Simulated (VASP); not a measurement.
# RbTl2N (Fmmm) in VASP: single point with PBE

Aim: the single point of RbTl2N with PBE.

Everything below comes from runs of VASP 6.6.1. Logs are shortened: lines on timing, memory, paths and dates and some standing lists are left out, and cuts for length are marked.

## (1) The cell of the first run

It takes space group Fmmm (No. 69, orthorhombic). Conventional cell: a = 5.989 Å, b = 6.416 Å, c = 12.205 Å, α = 90.00°, β = 90.00°, γ = 90.00°. Within 3.9 Å of Rb (site symmetry mmm) lie 4 N at 2.99 to 3.21 Å and 4 Tl at 3.45 Å. Within 3.9 Å of Tl (site symmetry 2/m) lie 4 Tl at 2.99 to 3.21 Å and 2 Rb at 3.45 Å and 2 N at 3.45 Å. Within 3.9 Å of N (site symmetry mmm) lie 4 Rb at 2.99 to 3.21 Å and 4 Tl at 3.45 Å.

The cell was generated, and may not be a known phase.

## (2) Single point, PBE

File INCAR:

```
PREC = Accurate
ENCUT = 600
EDIFF = 1E-6
ISMEAR = 0
SIGMA = 0.15
LREAL = F
LASPH = T
NELM = 120
ALGO = Normal
ISIF = 2
LWAVE = F
LCHARG = T
GGA = PE
LELF = T
LVHAR = T
NBANDS = 28
GGA_COMPAT = F
```

File KPOINTS:

```
regular mesh
0
Gamma
  3 3 3
```

File POSCAR:

```
RbTl2N
1.0
    0.0000000000      3.2080793948      6.1024588023
    2.9942871307      0.0000000000      6.1024588023
    2.9942871307      3.2080793948      0.0000000000
Rb Tl N
1 2 1
Direct
    0.5000000000      0.5000000000      0.5000000000
    0.0000000000      0.5000000000      0.5000000000
    0.5000000000      0.0000000000      0.0000000000
    0.0000000000      0.0000000000      0.0000000000
```

Potentials or basis: VASP PAW PBE potentials, release 64 (Rb_sv, Tl_d, N).

The run is started by

```bash
$ cat potpaw_PBE.64/Rb_sv/POTCAR potpaw_PBE.64/Tl_d/POTCAR potpaw_PBE.64/N/POTCAR > POTCAR
$ mpirun -np 1 vasp_std > vasp.out
```

OUTCAR:

```text
PREC = Accurate
   ENCUT = 600
   EDIFF = 1E-6
   ISMEAR = 0
   LREAL = F
   LASPH = T
   NELM = 120
   ISIF = 2
   GGA = PE

 ion  position               nearest neighbor table
   1  0.500  0.500  0.500-   4 2.99   4 2.99   4 3.21   4 3.21   3 3.45   2 3.45   3 3.45   2 3.45
                             3 4.57   3 4.57   2 4.57   2 4.57   2 4.57   3 4.57   3 4.57   2 4.57
   2  0.000  0.500  0.500-   3 2.99   3 2.99   3 3.21   3 3.21   1 3.45   1 3.45   1 4.57   1 4.57
                             1 4.57   1 4.57
   3  0.500  0.000  0.000-   2 2.99   2 2.99   2 3.21   2 3.21   1 3.45   1 3.45   1 4.57   1 4.57
                             1 4.57   1 4.57
   4  0.000  0.000  0.000-   1 2.99   1 2.99   1 3.21   1 3.21

  LATTYP: Found a face centered orthorhombic cell.
 ALAT       =     5.9885742614
 B/A-ratio  =     1.0714000544
 C/A-ratio  =     2.0380339413

  Lattice vectors:

 A1 = (   0.0000000000,   3.2080793948,   6.1024588023)
 A2 = (   2.9942871307,   0.0000000000,   6.1024588023)
 A3 = (   2.9942871307,   3.2080793948,   0.0000000000)

Analysis of symmetry for initial positions (statically):
=====================================================================
 Subroutine PRICEL returns:
 Original cell was already a primitive cell.

 Routine SETGRP: Setting up the symmetry group for a
 face centered orthorhombic supercell.

 Subroutine GETGRP returns: Found  8 space group operations
 (whereof  8 operations were pure point group operations)
 out of a pool of  8 trial point group operations.

The static configuration has the point symmetry D_2h.

Analysis of symmetry for dynamics (positions and initial velocities):
=====================================================================
 Subroutine PRICEL returns:
 Original cell was already a primitive cell.

 Routine SETGRP: Setting up the symmetry group for a
 face centered orthorhombic supercell.

 Subroutine GETGRP returns: Found  8 space group operations
 (whereof  8 operations were pure point group operations)
 out of a pool of  8 trial point group operations.

The dynamic configuration has the point symmetry D_2h.

 Subroutine INISYM returns: Found  8 space group operations
 (whereof  8 operations are pure point group operations),
 and found     1 'primitive' translations

----------------------------------------------------------------------------------------

                                     Primitive cell

  volume of cell :     117.2394

  direct lattice vectors                    reciprocal lattice vectors
     0.000000000  3.208079395  6.102458802    -0.166984654  0.155856492  0.081934187
     2.994287131  0.000000000  6.102458802     0.166984654 -0.155856492  0.081934187
     2.994287131  3.208079395  0.000000000     0.166984654  0.155856492 -0.081934187

  length of vectors
     6.894329325  6.797481802  4.388340099     0.242669181  0.242669181  0.242669181

  position of ions in fractional coordinates (direct lattice)
     0.500000000  0.500000000  0.500000000
     0.000000000  0.500000000  0.500000000
     0.500000000  0.000000000  1.000000000
     0.000000000  0.000000000  0.000000000

  ion indices of the primitive-cell ions
   primitive index   ion index
                 1           1
                 2           2
                 3           3
                 4           4

----------------------------------------------------------------------------------------

 KPOINTS: regular mesh

Automatic generation of k-mesh.
 Grid dimensions read from file:
 generate k-points for:    3    3    3

 Generating k-lattice:

  Cartesian coordinates                     Fractional coordinates (reciprocal lattice)
    -0.055661551  0.051952164  0.027311396     0.333333333  0.000000000  0.000000000
     0.055661551 -0.051952164  0.027311396     0.000000000  0.333333333  0.000000000
     0.055661551  0.051952164 -0.027311396     0.000000000  0.000000000  0.333333333

  Length of vectors
     0.080889727  0.080889727  0.080889727

  Shift w.r.t. Gamma in fractional coordinates (k-lattice)
     0.000000000  0.000000000  0.000000000

 Subroutine IBZKPT returns following result:
 ===========================================

 Found      8 irreducible k-points:

 Following reciprocal coordinates:
            Coordinates               Weight
  0.000000  0.000000  0.000000      1.000000
  0.333333  0.000000  0.000000      8.000000
  0.333333  0.333333  0.000000      2.000000
 -0.333333  0.333333  0.000000      4.000000
  0.333333  0.000000  0.333333      2.000000
 -0.333333 -0.000000  0.333333      4.000000
  0.000000  0.333333  0.333333      2.000000
 -0.333333  0.333333  0.333333      4.000000
   k-points           NKPTS =      8   k-points in BZ     NKDIM =      8   number of bands    NBANDS=     28
   number of dos      NEDOS =    301   number of ions     NIONS =      4
   total plane-waves  NPLWV = 108864
   dimension x,y,z NGX =    56 NGY =   54 NGZ =   36
   dimension x,y,z NGXF=   112 NGYF=  108 NGZF=   72
   ions per type =               1   2   1
   NGX,Y,Z   is equivalent  to a cutoff of  13.50, 13.21, 13.64 a.u.
   NGXF,Y,Z  is equivalent  to a cutoff of  27.01, 26.41, 27.28 a.u.
 SYSTEM =  unknown system
   PREC   = accura    normal or accurate (medium, high low for compatibility)
   ISTART =      0    job   : 0-new  1-cont  2-samecut
   ICHARG =      2    charge: 1-file 2-atom 10-const
   ISPIN  =      1    spin polarized calculation?
   LNONCOLLINEAR =      F non collinear calculations
   LSORBIT =      F    spin-orbit coupling
   LASPH  =      T    aspherical Exc in radial PAW
   ENCUT  =  600.0 eV  44.10 Ry    6.64 a.u.  13.77 13.58  8.76*2*pi/ulx,y,z
   NELM   =    120;   NELMIN=  2; NELMDL= -5     # of ELM steps
   EDIFF  = 0.1E-05   stopping-criterion for ELM
   LREAL  =      F    real-space projection
   EDIFFG = 0.1E-04   stopping-criterion for IOM
   NSW    =      0    number of steps for IOM
   IBRION =     -1    ionic relax: 0-MD 1-quasi-New 2-CG
   NFREE  =      0    steps in history (QN), initial steepest desc. (CG)
   ISIF   =      2    stress and relaxation
   ISYM   =      2    0-nonsym 1-usesym 2-fastsym
   POTIM  = 0.5000    time-step for ionic-motion
   TEBEG  =    0.0;   TEEND  =   0.0 temperature during run
   PSTRESS=    0.0 pullay stress
   NELECT =      40.0000    total number of electrons
   NUPDOWN=      -1.0000    fix difference up-down
   EMIN   =  10.00;   EMAX   =-10.00  energy-range for DOS
   EFERMI =   0.00;   METHOD = LEGACY
   ISMEAR =     0;   SIGMA  =   0.15  broadening in eV -4-tet -1-fermi 0-gaus
   EFERMI_NEDOS =   21; number of points for ismear=-14 and -15
   IALGO  =     38    algorithm
   IMIX   =      4    mixing-type and parameters
     AMIX     =   0.40;   BMIX     =  1.00
     AMIX_MAG =   1.60;   BMIX_MAG =  1.00
  volume/ion in A,a.u.               =      29.31       197.79
  Fermi-wavevector in a.u.,A,eV,Ry     =   1.143941  2.161735 17.804603  1.308601
  Thomas-Fermi vector in A             =   2.280635
   LORBIT       =      0    0 simple, 1 ext, 2 COOP (PROOUT), +10 PAW based schemes
   GGA     = PE    functional components
   LHFCALC =     F    Hartree Fock is set to
   AEXX    =    0.0000 exact exchange contribution
   IVDW    =     0    specifies the selected vdW correction
   LEPSILON=     F    determine dielectric tensor
   LRPA    =     F    only Hartree local field effects (RPA)
 non-spin polarized calculation
 Gauss-broadening in eV      SIGMA  =   0.15
  energy-cutoff  :      600.00
  volume of cell :      117.24
 maximum number of plane-waves:      3917
   NGX = 27   NGY = 27   NGZ = 17

 number of electron      40.0000001 magnetization

 Free energy of the ion-electron system (eV)
  ---------------------------------------------------
  ext. energy  EPLUGINS =         0.00000000
  ---------------------------------------------------
  free energy    TOTEN  =        -9.66561158 eV

  energy without entropy =       -9.60254615  energy(sigma->0) =       -9.63407886

 E-fermi :   3.0075     XC(G=0):  -8.8788

 val. band max:        2.9134384548   @ k =  -0.3333  -0.0000   0.3333
 cond. band min:       3.0278966376   @ k =   0.3333   0.0000   0.3333
 fundamental gap:      0.1144581828
 Fermi energy:         3.0075357347

 k-point     1 :       0.0000    0.0000    0.0000
  band No.  band energies     occupation
      1     -23.2994      2.00000
      2      -9.6752      2.00000
      3      -9.2958      2.00000
      4      -9.1609      2.00000
      5      -9.0140      2.00000
      6      -8.8763      2.00000
[... 20 lines left out ...]
     27       8.6894      0.00000
     28      10.1859      0.00000

 k-point     2 :       0.3333    0.0000    0.0000
  band No.  band energies     occupation
      1     -23.2914      2.00000
      2      -9.3248      2.00000
      3      -9.0536      2.00000
      4      -8.9700      2.00000
      5      -8.9146      2.00000
      6      -8.8464      2.00000
[... 20 lines left out ...]
     27       9.6540      0.00000
     28       9.7858      0.00000

 k-point     3 :       0.3333    0.3333    0.0000
  band No.  band energies     occupation
      1     -23.2987      2.00000
      2      -9.6805      2.00000
      3      -9.2981      2.00000
      4      -9.1617      2.00000
      5      -9.0134      2.00000
      6      -8.9405      2.00000
[... 20 lines left out ...]
     27       8.9177      0.00000
     28       9.9780      0.00000

 k-point     4 :      -0.3333    0.3333    0.0000
  band No.  band energies     occupation
      1     -23.2910      2.00000
      2      -9.3363      2.00000
      3      -9.0571      2.00000
      4      -8.9765      2.00000
      5      -8.9018      2.00000
      6      -8.8552      2.00000
[... 20 lines left out ...]
     27       9.6537      0.00000
     28      10.0613      0.00000

 k-point     5 :       0.3333    0.0000    0.3333
  band No.  band energies     occupation
      1     -23.2841      2.00000
      2      -9.5680      2.00000
      3      -9.0720      2.00000
      4      -9.0100      2.00000
      5      -8.9746      2.00000
      6      -8.9272      2.00000
[... 20 lines left out ...]
     27      10.1855      0.00000
     28      10.3168      0.00000

 k-point     6 :      -0.3333   -0.0000    0.3333
  band No.  band energies     occupation
      1     -23.2839      2.00000
      2      -9.2013      2.00000
      3      -9.1982      2.00000
      4      -9.0484      2.00000
      5      -8.9694      2.00000
      6      -8.7839      2.00000
[... 20 lines left out ...]
     27      10.4022      0.00000
     28      10.7664      0.00000

 k-point     7 :       0.0000    0.3333    0.3333
  band No.  band energies     occupation
      1     -23.2845      2.00000
      2      -9.1943      2.00000
      3      -9.1936      2.00000
      4      -8.9641      2.00000
      5      -8.9539      2.00000
      6      -8.7860      2.00000
[... 20 lines left out ...]
     27       9.9103      0.00000
     28       9.9698      0.00000

 k-point     8 :      -0.3333    0.3333    0.3333
  band No.  band energies     occupation
      1     -23.2844      2.00000
      2      -9.5684      2.00000
      3      -9.0641      2.00000
      4      -8.9756      2.00000
      5      -8.9536      2.00000
      6      -8.9097      2.00000
[... 20 lines left out ...]
     27      10.3808      0.00000
     28      10.5322      0.00000

------------------------ aborting loop because EDIFF is reached ----------------------------------------

  FORCE on cell =-STRESS in cart. coord.  units (eV):
  Direction    XX          YY          ZZ          XY          YZ          ZX
  --------------------------------------------------------------------------------------
  -------------------------------------------------------------------------------------
  Total        0.2847624      0.1937142      0.0589646      0.0000000      0.0000000      0.0000000
  in kB        3.8915245      2.6472727      0.8058017      0.0000000      0.0000000      0.0000000
  external PRESSURE =       2.4481996 kB  Pullay stress =       0.0000000 kB

 VOLUME and BASIS-vectors are now :
 -----------------------------------------------------------------------------
  energy-cutoff  :      600.00
  volume of cell :      117.24
      direct lattice vectors                 reciprocal lattice vectors
     0.000000000  3.208079395  6.102458802    -0.166984654  0.155856492  0.081934187
     2.994287131  0.000000000  6.102458802     0.166984654 -0.155856492  0.081934187
     2.994287131  3.208079395  0.000000000     0.166984654  0.155856492 -0.081934187

 POSITION                                       TOTAL-FORCE (eV/Angst)
 -----------------------------------------------------------------------------------
      2.99429      3.20808      6.10246        -0.000000     -0.000000      0.000000
      2.99429      1.60404      3.05123         0.000000      0.000000      0.000000
      0.00000      1.60404      3.05123         0.000000      0.000000      0.000000
      0.00000      0.00000      0.00000        -0.000000     -0.000000      0.000000
 -----------------------------------------------------------------------------------
    total drift:                                0.000000      0.000000      0.000000

  FREE ENERGIE OF THE ION-ELECTRON SYSTEM (eV)
  ---------------------------------------------------
  free  energy   TOTEN  =        -9.6656115785 eV

  energy  without entropy=       -9.6025461484  energy(sigma->0) =       -9.63407886
```

Wall time 71 s (1 thread of Intel Xeon 8481C, shared host); peak memory 0.33 GiB.

What came out:

```
Free energy            : -9.6656 eV
Pressure               : 0.2 GPa
Band gap on the k mesh : zero (bands 20 and 21 overlap by 0.40 eV)
```

Stress tensor (GPa, compression positive):
```
0.39 0.00 0.00
0.00 0.26 0.00
0.00 0.00 0.08
```

Caveat: the k points lie up to 0.51 Å⁻¹ apart; spin-orbit coupling is left out, which moves the levels of the heavy elements.

The gap in the log of VASP goes by the Fermi energy; the results here count the filled bands.